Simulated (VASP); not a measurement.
# Cs2AgBiBr6 (Fm-3m) in VASP: further runs

Runs on Cs2AgBiBr6. Level: PBE. Tasks: single point.

Program: VASP 6.6.1. These are calculated values, not measurements. Logs are shortened: lines on timing, memory, paths and dates and some standing lists are left out, and cuts for length are marked.

## (1) The cell of the first run

It takes space group Fm-3m (No. 225, cubic). Conventional cell: a = 11.709 Å, b = 11.709 Å, c = 11.709 Å, α = 90.00°, β = 90.00°, γ = 90.00°. Cs (site symmetry -43m) has 12 Br at 4.14 Å and 4 Ag at 5.07 Å and 4 Bi at 5.07 Å within 5.4 Å. Ag (site symmetry m-3m) has 6 Br at 2.94 Å within 3.9 Å. Within 3.8 Å of Bi (site symmetry m-3m) lie 6 Br at 2.92 Å. Within 3.8 Å of Br (site symmetry 4mm) lie 1 Bi at 2.92 Å and 1 Ag at 2.94 Å.

## (2) Single point, PBE (40.14 Å³/atom)

Contents of INCAR:

```
ALGO = Normal ; EDIFF = 1E-6
ENCUT = 500 ; GGA = PE
GGA_COMPAT = F ; ISIF = 2
ISMEAR = 0 ; LASPH = T
LCHARG = F ; LREAL = F
LWAVE = F ; NBANDS = 54
NELM = 120 ; PREC = Accurate
SIGMA = 0.02
```

Contents of KPOINTS:

```
k-points
0
Gamma
  4 4 4
```

Contents of POSCAR:

```
Cs2AgBiBr6
1.0
    0.0000000000      5.8546269377      5.8546269377
    5.8546269377      0.0000000000      5.8546269377
    5.8546269377      5.8546269377      0.0000000000
Cs Ag Bi Br
2 1 1 6
Direct
    0.2500000000      0.2500000000      0.2500000000
    0.7500000000      0.7500000000      0.7500000000
    0.5000000000      0.5000000000      0.5000000000
    0.0000000000      0.0000000000      0.0000000000
    0.2490782925      0.7509217075      0.2490782925
    0.2490782925      0.7509217075      0.7509217075
    0.7509217075      0.2490782925      0.7509217075
    0.7509217075      0.2490782925      0.2490782925
    0.2490782925      0.2490782925      0.7509217075
    0.7509217075      0.7509217075      0.2490782925
```

Potentials or basis: VASP PAW PBE potentials, release 64 (Cs_sv, Ag, Bi_d, Br).

The run is started by

```bash
cat potpaw_PBE.64/Cs_sv/POTCAR potpaw_PBE.64/Ag/POTCAR potpaw_PBE.64/Bi_d/POTCAR potpaw_PBE.64/Br/POTCAR > POTCAR
mpirun -np 1 vasp_std > vasp.out
```

OUTCAR:

```text
EDIFF = 1E-6
   ENCUT = 500
   GGA = PE
   ISIF = 2
   ISMEAR = 0
   LASPH = T
   LREAL = F
   NELM = 120
   PREC = Accurate

 ion  position               nearest neighbor table
   1  0.250  0.250  0.250-
   2  0.750  0.750  0.750-
   3  0.500  0.500  0.500-   5 2.94   6 2.94   7 2.94   8 2.94   9 2.94  10 2.94
   4  0.000  0.000  0.000-   5 2.92   6 2.92   7 2.92   8 2.92   9 2.92  10 2.92
   5  0.249  0.751  0.249-   4 2.92   3 2.94
   6  0.249  0.751  0.751-   4 2.92   3 2.94
   7  0.751  0.249  0.751-   4 2.92   3 2.94
   8  0.751  0.249  0.249-   4 2.92   3 2.94
   9  0.249  0.249  0.751-   4 2.92   3 2.94
  10  0.751  0.751  0.249-   4 2.92   3 2.94

  LATTYP: Found a face centered cubic cell.
 ALAT       =    11.7092538754

  Lattice vectors:

 A1 = (   0.0000000000,   5.8546269377,   5.8546269377)
 A2 = (   5.8546269377,   0.0000000000,   5.8546269377)
 A3 = (   5.8546269377,   5.8546269377,   0.0000000000)

Analysis of symmetry for initial positions (statically):
=====================================================================
 Subroutine PRICEL returns:
 Original cell was already a primitive cell.

 Routine SETGRP: Setting up the symmetry group for a
 face centered cubic supercell.

 Subroutine GETGRP returns: Found 48 space group operations
 (whereof 48 operations were pure point group operations)
 out of a pool of 48 trial point group operations.

The static configuration has the point symmetry O_h .

Analysis of symmetry for dynamics (positions and initial velocities):
=====================================================================
 Subroutine PRICEL returns:
 Original cell was already a primitive cell.

 Routine SETGRP: Setting up the symmetry group for a
 face centered cubic supercell.

 Subroutine GETGRP returns: Found 48 space group operations
 (whereof 48 operations were pure point group operations)
 out of a pool of 48 trial point group operations.

The dynamic configuration has the point symmetry O_h .

 Subroutine INISYM returns: Found 48 space group operations
 (whereof 48 operations are pure point group operations),
 and found     1 'primitive' translations

----------------------------------------------------------------------------------------

                                     Primitive cell

  volume of cell :     401.3541

  direct lattice vectors                    reciprocal lattice vectors
     0.000000000  5.854626938  5.854626938    -0.085402538  0.085402538  0.085402538
     5.854626938  0.000000000  5.854626938     0.085402538 -0.085402538  0.085402538
     5.854626938  5.854626938  0.000000000     0.085402538  0.085402538 -0.085402538

  length of vectors
     8.279692818  8.279692818  8.279692818     0.147921535  0.147921535  0.147921535

  position of ions in fractional coordinates (direct lattice)
     0.250000000  0.250000000  0.250000000
     0.750000000  0.750000000  0.750000000
     0.500000000  0.500000000  0.500000000
     0.000000000  0.000000000  0.000000000
     0.249078293  0.750921707  0.249078293
     0.249078293  0.750921707  0.750921707
     0.750921707  0.249078293  0.750921707
     0.750921707  0.249078293  0.249078293
     0.249078293  0.249078293  0.750921707
     0.750921707  0.750921707  0.249078293

  ion indices of the primitive-cell ions
   primitive index   ion index
                 1           1
                 2           2
                 3           3
                 4           4
                 5           5
                 6           6
                 7           7
                 8           8
                 9           9
                10          10

----------------------------------------------------------------------------------------

 KPOINTS: k-points

Automatic generation of k-mesh.
 Grid dimensions read from file:
 generate k-points for:    4    4    4

 Generating k-lattice:

  Cartesian coordinates                     Fractional coordinates (reciprocal lattice)
    -0.021350635  0.021350635  0.021350635     0.250000000  0.000000000  0.000000000
     0.021350635 -0.021350635  0.021350635     0.000000000  0.250000000  0.000000000
     0.021350635  0.021350635 -0.021350635     0.000000000  0.000000000  0.250000000

  Length of vectors
     0.036980384  0.036980384  0.036980384

  Shift w.r.t. Gamma in fractional coordinates (k-lattice)
     0.000000000  0.000000000  0.000000000

 Subroutine IBZKPT returns following result:
 ===========================================

 Found      8 irreducible k-points:

 Following reciprocal coordinates:
            Coordinates               Weight
  0.000000  0.000000  0.000000      1.000000
  0.250000  0.000000  0.000000      8.000000
  0.500000  0.000000  0.000000      4.000000
  0.250000  0.250000  0.000000      6.000000
  0.500000  0.250000  0.000000     24.000000
 -0.250000  0.250000  0.000000     12.000000
  0.500000  0.500000  0.000000      3.000000
 -0.250000  0.500000  0.250000      6.000000
   k-points           NKPTS =      8   k-points in BZ     NKDIM =      8   number of bands    NBANDS=     54
   number of dos      NEDOS =    301   number of ions     NIONS =     10
   total plane-waves  NPLWV = 216000
   dimension x,y,z NGX =    60 NGY =   60 NGZ =   60
   dimension x,y,z NGXF=   120 NGYF=  120 NGZF=  120
   ions per type =               2   1   1   6
   NGX,Y,Z   is equivalent  to a cutoff of  12.05, 12.05, 12.05 a.u.
   NGXF,Y,Z  is equivalent  to a cutoff of  24.09, 24.09, 24.09 a.u.
 SYSTEM =  unknown system
   PREC   = accura    normal or accurate (medium, high low for compatibility)
   ISTART =      0    job   : 0-new  1-cont  2-samecut
   ICHARG =      2    charge: 1-file 2-atom 10-const
   ISPIN  =      1    spin polarized calculation?
   LNONCOLLINEAR =      F non collinear calculations
   LSORBIT =      F    spin-orbit coupling
   LASPH  =      T    aspherical Exc in radial PAW
   ENCUT  =  500.0 eV  36.75 Ry    6.06 a.u.  15.10 15.10 15.10*2*pi/ulx,y,z
   NELM   =    120;   NELMIN=  2; NELMDL= -5     # of ELM steps
   EDIFF  = 0.1E-05   stopping-criterion for ELM
   LREAL  =      F    real-space projection
   EDIFFG = 0.1E-04   stopping-criterion for IOM
   NSW    =      0    number of steps for IOM
   IBRION =     -1    ionic relax: 0-MD 1-quasi-New 2-CG
   NFREE  =      0    steps in history (QN), initial steepest desc. (CG)
   ISIF   =      2    stress and relaxation
   ISYM   =      2    0-nonsym 1-usesym 2-fastsym
   POTIM  = 0.5000    time-step for ionic-motion
   TEBEG  =    0.0;   TEEND  =   0.0 temperature during run
   PSTRESS=    0.0 pullay stress
   NELECT =      86.0000    total number of electrons
   NUPDOWN=      -1.0000    fix difference up-down
   EMIN   =  10.00;   EMAX   =-10.00  energy-range for DOS
   EFERMI =   0.00;   METHOD = LEGACY
   ISMEAR =     0;   SIGMA  =   0.02  broadening in eV -4-tet -1-fermi 0-gaus
   EFERMI_NEDOS =   21; number of points for ismear=-14 and -15
   IALGO  =     38    algorithm
   IMIX   =      4    mixing-type and parameters
     AMIX     =   0.40;   BMIX     =  1.00
     AMIX_MAG =   1.60;   BMIX_MAG =  1.00
  volume/ion in A,a.u.               =      40.14       270.85
  Fermi-wavevector in a.u.,A,eV,Ry     =   0.979637  1.851245 13.057351  0.959688
  Thomas-Fermi vector in A             =   2.110505
   LORBIT       =      0    0 simple, 1 ext, 2 COOP (PROOUT), +10 PAW based schemes
   GGA     = PE    functional components
   LHFCALC =     F    Hartree Fock is set to
   AEXX    =    0.0000 exact exchange contribution
   IVDW    =     0    specifies the selected vdW correction
   LEPSILON=     F    determine dielectric tensor
   LRPA    =     F    only Hartree local field effects (RPA)
 non-spin polarized calculation
 Gauss-broadening in eV      SIGMA  =   0.02
  energy-cutoff  :      500.00
  volume of cell :      401.35
 maximum number of plane-waves:     10204
   NGX = 31   NGY = 31   NGZ = 31

 number of electron      86.0000005 magnetization

 Free energy of the ion-electron system (eV)
  ---------------------------------------------------
  ext. energy  EPLUGINS =         0.00000000
  ---------------------------------------------------
  free energy    TOTEN  =       -29.53748134 eV

  energy without entropy =      -29.53748134  energy(sigma->0) =      -29.53748134

 E-fermi :   0.3612     XC(G=0):  -7.6243

 val. band max:        0.2105271103   @ k =   0.5000   0.5000   0.0000
 cond. band min:       1.6383908734   @ k =   0.5000   0.0000   0.0000
 fundamental gap:      1.4278637630
 Fermi energy:         0.3612128051

 k-point     1 :       0.0000    0.0000    0.0000
  band No.  band energies     occupation
      1     -22.6759      2.00000
      2     -22.6759      2.00000
      3     -22.6595      2.00000
      4     -22.6595      2.00000
      5     -22.6595      2.00000
      6     -20.3010      2.00000
[... 46 lines left out ...]
     53       6.0909      0.00000
     54       6.0912      0.00000

 k-point     2 :       0.2500    0.0000    0.0000
  band No.  band energies     occupation
      1     -22.6759      2.00000
      2     -22.6759      2.00000
      3     -22.6595      2.00000
      4     -22.6595      2.00000
      5     -22.6595      2.00000
      6     -20.3006      2.00000
[... 46 lines left out ...]
     53       6.2489      0.00000
     54       6.3027      0.00000
[... 283 lines left out ...]
     53       6.7793      0.00000
     54       6.8747      0.00000

 k-point     8 :      -0.2500    0.5000    0.2500
  band No.  band energies     occupation
      1     -22.6759      2.00000
      2     -22.6759      2.00000
      3     -22.6596      2.00000
      4     -22.6595      2.00000
      5     -22.6595      2.00000
      6     -20.2995      2.00000
[... 46 lines left out ...]
     53       6.5401      0.00000
     54       6.8620      0.00000

------------------------ aborting loop because EDIFF is reached ----------------------------------------

  FORCE on cell =-STRESS in cart. coord.  units (eV):
  Direction    XX          YY          ZZ          XY          YZ          ZX
  --------------------------------------------------------------------------------------
  -------------------------------------------------------------------------------------
  Total       -2.5840240     -2.5840240     -2.5840240      0.0000000      0.0000000     -0.0000000
  in kB      -10.3152428    -10.3152428    -10.3152428      0.0000000      0.0000000     -0.0000000
  external PRESSURE =     -10.3152428 kB  Pullay stress =       0.0000000 kB

 VOLUME and BASIS-vectors are now :
 -----------------------------------------------------------------------------
  energy-cutoff  :      500.00
  volume of cell :      401.35
      direct lattice vectors                 reciprocal lattice vectors
     0.000000000  5.854626938  5.854626938    -0.085402538  0.085402538  0.085402538
     5.854626938  0.000000000  5.854626938     0.085402538 -0.085402538  0.085402538
     5.854626938  5.854626938  0.000000000     0.085402538  0.085402538 -0.085402538

 POSITION                                       TOTAL-FORCE (eV/Angst)
 -----------------------------------------------------------------------------------
      2.92731      2.92731      2.92731        -0.000000     -0.000000      0.000000
      8.78194      8.78194      8.78194         0.000000     -0.000000      0.000000
      5.85463      5.85463      5.85463         0.000000     -0.000000      0.000000
      0.00000      0.00000      0.00000         0.000000     -0.000000      0.000000
      5.85463      2.91652      5.85463         0.000000      0.003093      0.000000
      8.79273      5.85463      5.85463        -0.003093     -0.000000      0.000000
      5.85463      8.79273      5.85463         0.000000     -0.003093      0.000000
      2.91652      5.85463      5.85463         0.003093     -0.000000      0.000000
      5.85463      5.85463      2.91652         0.000000     -0.000000      0.003093
      5.85463      5.85463      8.79273         0.000000     -0.000000     -0.003093
 -----------------------------------------------------------------------------------
    total drift:                                0.000000      0.000000     -0.000000

  FREE ENERGIE OF THE ION-ELECTRON SYSTEM (eV)
  ---------------------------------------------------
  free  energy   TOTEN  =       -29.5374813351 eV

  energy  without entropy=      -29.5374813351  energy(sigma->0) =      -29.53748134
```

It took 3.6 min on 1 thread of Intel Xeon (Emerald Rapids), shared host; peak memory 0.59 GiB.

What came out:

* Free energy: -29.5375 eV
* Pressure: -1.0 GPa
* Largest force: 0.003 eV/Å
* Band gap on the k mesh: 1.43 eV (least direct gap 2.32 eV)

Forces in eV/Å, atoms in the order of the input:
```
Cs   0.000  0.000  0.000
Cs   0.000  0.000  0.000
Ag   0.000  0.000  0.000
Bi   0.000  0.000  0.000
Br   0.000  0.003  0.000
Br  -0.003  0.000  0.000
Br   0.000 -0.003  0.000
Br   0.003  0.000  0.000
Br   0.000  0.000  0.003
Br   0.000  0.000 -0.003
```

Caveat: spin-orbit coupling is left out, which moves the levels of the heavy elements. A k mesh can miss the band edges.

## (3) Single point, PBE (41.65 Å³/atom)

This run uses another cell than the first one, of 41.65 Å³/atom.

Contents of INCAR:

```
ALGO = Normal
EDIFF = 1E-6
ENCUT = 500
GGA = PE
GGA_COMPAT = F
ISIF = 2
ISMEAR = 0
LASPH = T
LCHARG = F
LREAL = F
LWAVE = F
NBANDS = 54
NELM = 120
PREC = Accurate
SIGMA = 0.02
```

KPOINTS is that of step 2.

Contents of POSCAR:

```
Cs2AgBiBr6
1.0
    0.0000000000      5.9273626600      5.9273626600
    5.9273626600      0.0000000000      5.9273626600
    5.9273626600      5.9273626600      0.0000000000
Cs Ag Bi Br
2 1 1 6
Direct
    0.2500000000      0.2500000000      0.2500000000
    0.7500000000      0.7500000000      0.7500000000
    0.5000000000      0.5000000000      0.5000000000
    0.0000000000      0.0000000000      0.0000000000
    0.2473839128      0.7526160872      0.2473839128
    0.2473839128      0.7526160872      0.7526160872
    0.7526160872      0.2473839128      0.7526160872
    0.7526160872      0.2473839128      0.2473839128
    0.2473839128      0.2473839128      0.7526160872
    0.7526160872      0.7526160872      0.2473839128
```

Potentials or basis: VASP PAW PBE potentials, release 64 (Cs_sv, Ag, Bi_d, Br).

The run is started by

```bash
cat potpaw_PBE.64/Cs_sv/POTCAR potpaw_PBE.64/Ag/POTCAR potpaw_PBE.64/Bi_d/POTCAR potpaw_PBE.64/Br/POTCAR > POTCAR
mpirun -np 1 vasp_std > vasp.out
```

OUTCAR:

```text
EDIFF = 1E-6
   ENCUT = 500
   GGA = PE
   ISIF = 2
   ISMEAR = 0
   LASPH = T
   LREAL = F
   NELM = 120
   PREC = Accurate

 ion  position               nearest neighbor table
   1  0.250  0.250  0.250-
   2  0.750  0.750  0.750-
   3  0.500  0.500  0.500-   5 2.99   6 2.99   7 2.99   8 2.99   9 2.99  10 2.99
   4  0.000  0.000  0.000-   5 2.93   6 2.93   7 2.93   8 2.93   9 2.93  10 2.93
   5  0.247  0.753  0.247-   4 2.93   3 2.99
   6  0.247  0.753  0.753-   4 2.93   3 2.99
   7  0.753  0.247  0.753-   4 2.93   3 2.99
   8  0.753  0.247  0.247-   4 2.93   3 2.99
   9  0.247  0.247  0.753-   4 2.93   3 2.99
  10  0.753  0.753  0.247-   4 2.93   3 2.99

  LATTYP: Found a face centered cubic cell.
 ALAT       =    11.8547253200

  Lattice vectors:

 A1 = (   0.0000000000,   5.9273626600,   5.9273626600)
 A2 = (   5.9273626600,   0.0000000000,   5.9273626600)
 A3 = (   5.9273626600,   5.9273626600,   0.0000000000)

Analysis of symmetry for initial positions (statically):
[... 180 lines left out ...]
 k-point     1 :       0.0000    0.0000    0.0000
  band No.  band energies     occupation
      1     -22.9228      2.00000
      2     -22.9228      2.00000
      3     -22.9095      2.00000
      4     -22.9095      2.00000
      5     -22.9095      2.00000
      6     -20.5670      2.00000
[... 445 lines left out ...]
     53       6.2887      0.00000
     54       6.6131      0.00000

------------------------ aborting loop because EDIFF is reached ----------------------------------------

  FORCE on cell =-STRESS in cart. coord.  units (eV):
  Direction    XX          YY          ZZ          XY          YZ          ZX
  --------------------------------------------------------------------------------------
  -------------------------------------------------------------------------------------
  Total       -3.8650323     -3.8650323     -3.8650323      0.0000000      0.0000000      0.0000000
  in kB      -14.8678856    -14.8678856    -14.8678856      0.0000000      0.0000000      0.0000000
  external PRESSURE =     -14.8678856 kB  Pullay stress =       0.0000000 kB

 VOLUME and BASIS-vectors are now :
 -----------------------------------------------------------------------------
  energy-cutoff  :      500.00
  volume of cell :      416.50
      direct lattice vectors                 reciprocal lattice vectors
     0.000000000  5.927362660  5.927362660    -0.084354548  0.084354548  0.084354548
     5.927362660  0.000000000  5.927362660     0.084354548 -0.084354548  0.084354548
     5.927362660  5.927362660  0.000000000     0.084354548  0.084354548 -0.084354548

 POSITION                                       TOTAL-FORCE (eV/Angst)
 -----------------------------------------------------------------------------------
      2.96368      2.96368      2.96368        -0.000000      0.000000      0.000000
      8.89104      8.89104      8.89104        -0.000000      0.000000      0.000000
      5.92736      5.92736      5.92736        -0.000000     -0.000000     -0.000000
      0.00000      0.00000      0.00000        -0.000000     -0.000000     -0.000000
      5.92736      2.93267      5.92736        -0.000000      0.003443      0.000000
      8.92206      5.92736      5.92736        -0.003443     -0.000000      0.000000
      5.92736      8.92206      5.92736        -0.000000     -0.003443      0.000000
      2.93267      5.92736      5.92736         0.003443     -0.000000      0.000000
      5.92736      5.92736      2.93267        -0.000000     -0.000000      0.003443
      5.92736      5.92736      8.92206        -0.000000     -0.000000     -0.003443
 -----------------------------------------------------------------------------------
    total drift:                                0.000000      0.000000      0.000000

  FREE ENERGIE OF THE ION-ELECTRON SYSTEM (eV)
  ---------------------------------------------------
  free  energy   TOTEN  =       -29.4183459896 eV

  energy  without entropy=      -29.4183459896  energy(sigma->0) =      -29.41834599
```

stdout:

```text
POSCAR found type information on POSCAR CsAgBiBr
 POSCAR found :  4 types and      10 ions
 scaLAPACK will be used
 LDA part: xc-table for (Slater+PW92), standard interpolation
 POSCAR, INCAR and KPOINTS ok, starting setup
 FFT: planning ... GRIDC
 FFT: planning ... GRID_SOFT
 FFT: planning ... GRID
 WAVECAR not read
 entering main loop
```

Wall time 4.2 min (1 thread of Intel Xeon (Emerald Rapids), shared host); peak memory 0.67 GiB.

Results:

```
Free energy            : -29.4183 eV
Pressure               : -1.5 GPa
Largest force          : 0.003 eV/Å
Band gap on the k mesh : 1.49 eV (least direct gap 2.28 eV)
```

Forces in eV/Å, atoms in the order of the input:
```
Cs   0.000  0.000  0.000
Cs   0.000  0.000  0.000
Ag   0.000  0.000  0.000
Bi   0.000  0.000  0.000
Br   0.000  0.003  0.000
Br  -0.003  0.000  0.000
Br   0.000 -0.003  0.000
Br   0.003  0.000  0.000
Br   0.000  0.000  0.003
Br   0.000  0.000 -0.003
```

Caveat: spin-orbit coupling is left out, which moves the levels of the heavy elements. A k mesh can miss the band edges.
